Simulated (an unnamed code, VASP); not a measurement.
## WS3 in VASP and in the unnamed code

```
W S
1.0
     4.48070   -2.27002    0.04801
     4.48070    2.27002    0.04801
    -0.04030    0.00000    3.42062
W S
1 3
Direct
  0.50000 0.50000 0.00000
  0.70150 0.70150 0.50019
  0.29850 0.29850 0.49981
  0.00000 0.00000 0.00000
```

Alike in both runs: functional PBE; k mesh 3 × 3 × 3; occupations gaussian, width 0.15 eV; no spin polarisation.

The unnamed code relaxed the structure, and its values are those at the end. VASP's run is a single point on that final structure, the one shown.

```csv
,VASP,unnamed code
version,VASP 6.6.1,unnamed code
potentials or method,"VASP PAW PBE potentials, release 64 (W_sv, S), cutoff 500 eV","scalar-relativistic, plane waves, PAW"
valence electrons in the cell,32,32
```

The unnamed code gave:

```
gap on the k mesh at the Fermi level (eV) : none
pressure (GPa)                            : 0.3
rms of the force components (eV/Å)        : 0.010
```

Which values does VASP return?

gap on the k mesh at the Fermi level (eV): none; pressure (GPa): 0.3; rms of the force components (eV/Å): 0.008.

A gap of «none» marks a metal or a gap that the smearing closes. With one functional, cell and mesh, what is left measures potentials, basis and numerics.

The k mesh is coarse, so the values compare programs but aren't converged. Neither program's run includes spin-orbit coupling.

Cost of the runs:

|  | VASP | unnamed code |
| --- | --- | --- |
| wall time | not given | 12 s |
| run on | 1 core | 1 thread |
| processor | Intel Xeon 8259CL | Arm Neoverse V1 |
| launch command | `mpirun -np 1 vasp_std > vasp.out` | `dft run input.yaml --threads 1 --pin off --max-ram 2560MiB --backend cpu --events-out ev --progress --plain --runs-dir out` |

Each time is that of a single run on a shared host, so it is rough. The unnamed code's time covers its whole relaxation, of 9 steps. The unnamed code was a development build. These times show the scale of the cost.
